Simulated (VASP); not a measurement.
# P (R-3m) in VASP: further runs, part 2 of 2

VASP 6.6.1. Earlier steps stand in the parts before.

### 3 Single point, LDA

This run uses another cell than the first one, of 14.87 Å³/atom.

The input, INCAR:

```
  ALGO = Normal
  EDIFF = 1E-6
  ENCUT = 500
  GGA = CA
  GGA_COMPAT = False
  ISIF = 2
  ISMEAR = -1
  LASPH = True
  LCHARG = False
  LREAL = False
  LWAVE = False
  NBANDS = 12
  NELM = 120
  PREC = Accurate
  SIGMA = 0.02
```

The input, KPOINTS:

```
k-points
0
Gamma
  9 9 9
```

The input, POSCAR:

```
P
1.0
    1.7099246306      0.9872254458      2.9360072287
   -1.7099246306      0.9872254458      2.9360072287
    0.0000000000     -1.9744508915      2.9360072287
P
2
Direct
    0.2335553723      0.2335553723      0.2335553723
    0.7664446277      0.7664446277      0.7664446277
```

Potentials or basis: VASP PAW LDA potentials, release 64 (P).

Started as:

```console
$ cat potpaw_LDA.64/P/POTCAR > POTCAR
$ mpirun -np 1 vasp_std > vasp.out
```

OUTCAR:

```text
EDIFF = 1E-6
   ENCUT = 500
   GGA = CA
   ISIF = 2
   ISMEAR = -1
   LASPH = True
   LREAL = False
   NELM = 120
   PREC = Accurate

 ion  position               nearest neighbor table
   1  0.234  0.234  0.234-   2 2.30   2 2.30   2 2.30   2 2.64   2 2.64   2 2.64
   2  0.766  0.766  0.766-   1 2.30   1 2.30   1 2.30   1 2.64   1 2.64   1 2.64

  LATTYP: Found a trigonal (rhomboedric) cell.
 ALAT       =     3.5381626263
 COS(alpha) =     0.5328801202

  Lattice vectors:

 A1 = (   1.7099246306,   0.9872254458,   2.9360072287)
 A2 = (  -1.7099246306,   0.9872254458,   2.9360072287)
 A3 = (   0.0000000000,  -1.9744508915,   2.9360072287)

Analysis of symmetry for initial positions (statically):
=====================================================================
 Subroutine PRICEL returns:
 Original cell was already a primitive cell.

 Routine SETGRP: Setting up the symmetry group for a
 trigonal (rhombohedral) supercell.

 Subroutine GETGRP returns: Found 12 space group operations
 (whereof 12 operations were pure point group operations)
 out of a pool of 12 trial point group operations.

The static configuration has the point symmetry D_3d.

Analysis of symmetry for dynamics (positions and initial velocities):
=====================================================================
 Subroutine PRICEL returns:
 Original cell was already a primitive cell.

 Routine SETGRP: Setting up the symmetry group for a
 trigonal (rhombohedral) supercell.

 Subroutine GETGRP returns: Found 12 space group operations
 (whereof 12 operations were pure point group operations)
 out of a pool of 12 trial point group operations.

The dynamic configuration has the point symmetry D_3d.

 Subroutine INISYM returns: Found 12 space group operations
 (whereof 12 operations are pure point group operations),
 and found     1 'primitive' translations

----------------------------------------------------------------------------------------

                                     Primitive cell

  volume of cell :      29.7373

  direct lattice vectors                    reciprocal lattice vectors
     1.709924631  0.987225446  2.936007229     0.292410549  0.168823309  0.113532872
    -1.709924631  0.987225446  2.936007229    -0.292410549  0.168823309  0.113532872
     0.000000000 -1.974450892  2.936007229     0.000000000 -0.337646618  0.113532872

  length of vectors
     3.538162626  3.538162626  3.538162626     0.356223177  0.356223177  0.356223177

  position of ions in fractional coordinates (direct lattice)
     0.233555372  0.233555372  0.233555372
     0.766444628  0.766444628  0.766444628

  ion indices of the primitive-cell ions
   primitive index   ion index
                 1           1
                 2           2

----------------------------------------------------------------------------------------

 KPOINTS: k-points

Automatic generation of k-mesh.
 Grid dimensions read from file:
[... 24 lines left out ...]
  0.222222  0.000000  0.000000      6.000000
  0.333333  0.000000  0.000000      6.000000
  0.444444  0.000000  0.000000      6.000000
  0.111111  0.111111  0.000000      6.000000
[... 16 lines left out ...]
 -0.333333  0.333333  0.000000      6.000000
  0.444444  0.444444  0.000000      6.000000
 [... further k-points ...]
   k-points           NKPTS =     85   k-points in BZ     NKDIM =     85   number of bands    NBANDS=     12
   number of dos      NEDOS =    301   number of ions     NIONS =      2
   total plane-waves  NPLWV =  21952
   dimension x,y,z NGX =    28 NGY =   28 NGZ =   28
   dimension x,y,z NGXF=    56 NGYF=   56 NGZF=   56
   ions per type =               2
   NGX,Y,Z   is equivalent  to a cutoff of  13.16, 13.16, 13.16 a.u.
   NGXF,Y,Z  is equivalent  to a cutoff of  26.31, 26.31, 26.31 a.u.
 SYSTEM =  unknown system
   PREC   = accura    normal or accurate (medium, high low for compatibility)
   ISTART =      0    job   : 0-new  1-cont  2-samecut
   ICHARG =      2    charge: 1-file 2-atom 10-const
   ISPIN  =      1    spin polarized calculation?
   LNONCOLLINEAR =      F non collinear calculations
   LSORBIT =      F    spin-orbit coupling
   LASPH  =      T    aspherical Exc in radial PAW
   ENCUT  =  500.0 eV  36.75 Ry    6.06 a.u.   6.45  6.45  6.45*2*pi/ulx,y,z
   NELM   =    120;   NELMIN=  2; NELMDL= -5     # of ELM steps
   EDIFF  = 0.1E-05   stopping-criterion for ELM
   LREAL  =      F    real-space projection
   EDIFFG = 0.1E-04   stopping-criterion for IOM
   NSW    =      0    number of steps for IOM
   IBRION =     -1    ionic relax: 0-MD 1-quasi-New 2-CG
   NFREE  =      0    steps in history (QN), initial steepest desc. (CG)
   ISIF   =      2    stress and relaxation
   ISYM   =      2    0-nonsym 1-usesym 2-fastsym
   POTIM  = 0.5000    time-step for ionic-motion
   TEBEG  =    0.0;   TEEND  =   0.0 temperature during run
   PSTRESS=    0.0 pullay stress
   NELECT =      10.0000    total number of electrons
   NUPDOWN=      -1.0000    fix difference up-down
   EMIN   =  10.00;   EMAX   =-10.00  energy-range for DOS
   EFERMI =   0.00;   METHOD = LEGACY
   ISMEAR =    -1;   SIGMA  =   0.02  broadening in eV -4-tet -1-fermi 0-gaus
   EFERMI_NEDOS =   21; number of points for ismear=-14 and -15
   IALGO  =     38    algorithm
   IMIX   =      4    mixing-type and parameters
     AMIX     =   0.40;   BMIX     =  1.00
     AMIX_MAG =   1.60;   BMIX_MAG =  1.00
  volume/ion in A,a.u.               =      14.87       100.34
  Fermi-wavevector in a.u.,A,eV,Ry     =   1.138433  2.151327 17.633565  1.296030
  Thomas-Fermi vector in A             =   2.275138
   LORBIT       =      0    0 simple, 1 ext, 2 COOP (PROOUT), +10 PAW based schemes
   GGA     = CA    functional components
   LHFCALC =     F    Hartree Fock is set to
   AEXX    =    0.0000 exact exchange contribution
   IVDW    =     0    specifies the selected vdW correction
   LEPSILON=     F    determine dielectric tensor
   LRPA    =     F    only Hartree local field effects (RPA)
 non-spin polarized calculation
  energy-cutoff  :      500.00
  volume of cell :       29.74
 maximum number of plane-waves:       768
 NGX is ok and might be reduce to    28

 number of electron      10.0000000 magnetization

 Free energy of the ion-electron system (eV)
  ---------------------------------------------------
  ext. energy  EPLUGINS =         0.00000000
  ---------------------------------------------------
  free energy    TOTEN  =       -12.14212238 eV

  energy without entropy =      -12.14164675  energy(sigma->0) =      -12.14188457

 E-fermi :   9.8548     XC(G=0): -11.2746

 val. band max:        9.8417630036   @ k =  -0.3333   0.1111   0.0000
 cond. band min:       9.9467528543   @ k =   0.4444   0.1111   0.1111
 fundamental gap:      0.1049898507
 Fermi energy:         9.8548111918

 k-point     1 :       0.0000    0.0000    0.0000
  band No.  band energies     occupation
      1      -7.0784      2.00000
      2       6.9471      2.00000
      3       7.0979      2.00000
      4       7.0979      2.00000
      5       7.3498      2.00000
      6      12.0070      0.00000
      7      13.0951      0.00000
      8      13.0951      0.00000
      9      15.2622      0.00000
     10      15.2622      0.00000
     11      16.2954      0.00000
     12      16.6192      0.00000
[... 331 lines left out ...]
 k-point    24 :       0.4444    0.4444    0.0000
  band No.  band energies     occupation
      1      -3.2728      2.00000
      2       0.4418      2.00000
      3       2.6899      2.00000
      4       4.2604      2.00000
      5       4.2719      2.00000
      6      10.0024      0.00125
      7      16.6754      0.00000
      8      17.3990      0.00000
      9      18.7677      0.00000
     10      18.7955      0.00000
     11      23.5289      0.00000
     12      23.5468      0.00000

 [... further k-points ...]

------------------------ aborting loop because EDIFF is reached ----------------------------------------

  FORCE on cell =-STRESS in cart. coord.  units (eV):
  Direction    XX          YY          ZZ          XY          YZ          ZX
  --------------------------------------------------------------------------------------
  -------------------------------------------------------------------------------------
  Total       -0.0449950     -0.0449950     -0.0304047      0.0000000     -0.0000000      0.0000000
  in kB       -2.4242257     -2.4242257     -1.6381335      0.0000000     -0.0000000      0.0000000
  external PRESSURE =      -2.1621950 kB  Pullay stress =       0.0000000 kB

 VOLUME and BASIS-vectors are now :
 -----------------------------------------------------------------------------
  energy-cutoff  :      500.00
  volume of cell :       29.74
      direct lattice vectors                 reciprocal lattice vectors
     1.709924631  0.987225446  2.936007229     0.292410549  0.168823309  0.113532872
    -1.709924631  0.987225446  2.936007229    -0.292410549  0.168823309  0.113532872
     0.000000000 -1.974450892  2.936007229     0.000000000 -0.337646618  0.113532872

 POSITION                                       TOTAL-FORCE (eV/Angst)
 -----------------------------------------------------------------------------------
      0.00000      0.00000      2.05716         0.000000     -0.000000     -0.037835
      0.00000      0.00000      6.75086         0.000000      0.000000      0.037835
 -----------------------------------------------------------------------------------
    total drift:                                0.000000      0.000000     -0.000000

  FREE ENERGIE OF THE ION-ELECTRON SYSTEM (eV)
  ---------------------------------------------------
  free  energy   TOTEN  =       -12.1421223814 eV

  energy  without entropy=      -12.1416467545  energy(sigma->0) =      -12.14188457
```

stdout:

```text
POSCAR found type information on POSCAR P
 POSCAR found :  1 types and       2 ions
 scaLAPACK will be used
 LDA part: xc-table for (Slater(with rela. corr.)+CA(PZ))
 , standard interpolation
 POSCAR, INCAR and KPOINTS ok, starting setup
 FFT: planning ... GRIDC
 FFT: planning ... GRID_SOFT
 FFT: planning ... GRID
 WAVECAR not read
 entering main loop
```

Wall time 21 s (1 thread of Intel Xeon Platinum 8259CL at 2.50GHz (Skylake/Cascade Lake), shared host); peak memory 0.14 GiB.

What came out:

| Property | Result |
| --- | --- |
| Free energy | -12.1421 eV |
| Pressure | -0.2 GPa |
| Largest force | 0.038 eV/Å |
| Band gap on the k mesh | zero (bands 5 and 6 overlap by 0.97 eV) |

Forces on the atoms (eV/Å):
```
P    0.000  0.000 -0.038
P    0.000  0.000  0.038
```

Stress tensor (GPa, compression positive):
```
-0.24  0.00  0.00
 0.00 -0.24  0.00
 0.00  0.00 -0.16
```

The gap in the log of VASP goes by the Fermi energy; the results here count the filled bands.